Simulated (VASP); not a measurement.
Input of a VASP 6.6.1 run:

The input INCAR:

```
PREC     = Accurate       # precision mode
ENCUT    = 500            # plane-wave cutoff, eV
EDIFF    = 1E-6           # SCF threshold, eV
ISMEAR   = 0              # smearing method
SIGMA    = 0.01           # smearing width, eV
LREAL    = False          # projectors in reciprocal space
LASPH    = True           # aspherical terms in the spheres
NELM     = 120            # most SCF steps
ALGO     = Normal         # electronic algorithm
ISIF     = 2              # what is computed and relaxed
LWAVE    = False          # write WAVECAR
LCHARG   = False          # write CHGCAR
GGA      = PS             # functional
NBANDS   = 17             # bands
GGA_COMPAT= False
```

Contents of KPOINTS:

```
regular mesh
0
Gamma
  2 2 2
```

The input POSCAR:

```
TlBr
1.0
    3.9461933087      0.0000000000      0.0000000000
    0.0000000000      3.9461933087      0.0000000000
    0.0000000000      0.0000000000      3.9461933087
Tl Br
1 1
Direct
    0.0000000000      0.0000000000      0.0000000000
    0.5000000000      0.5000000000      0.5000000000
```

Potentials or basis: VASP PAW PBE potentials, release 64 (Tl_d, Br).

Run with:

```sh
$ cat potpaw_PBE.64/Tl_d/POTCAR potpaw_PBE.64/Br/POTCAR > POTCAR
$ mpirun -np 1 vasp_std > vasp.out
```

(1) What does it give for the pressure?

(2) Estimate the band gap on the k mesh.

## Answers

(1) 3.3 GPa.

(2) 1.51 eV.

Caveat: the k points lie up to 0.80 Å⁻¹ apart; the PAW data sets were made with another functional, which shifts forces and pressure a little; spin-orbit coupling is left out, which moves the levels of the heavy elements.

Run time: the PBEsol single point behind this (2 atoms in its input) needed 11 s of wall time on one MPI rank of Intel Xeon 8259CL. The host was shared with other jobs, which can slow a run.
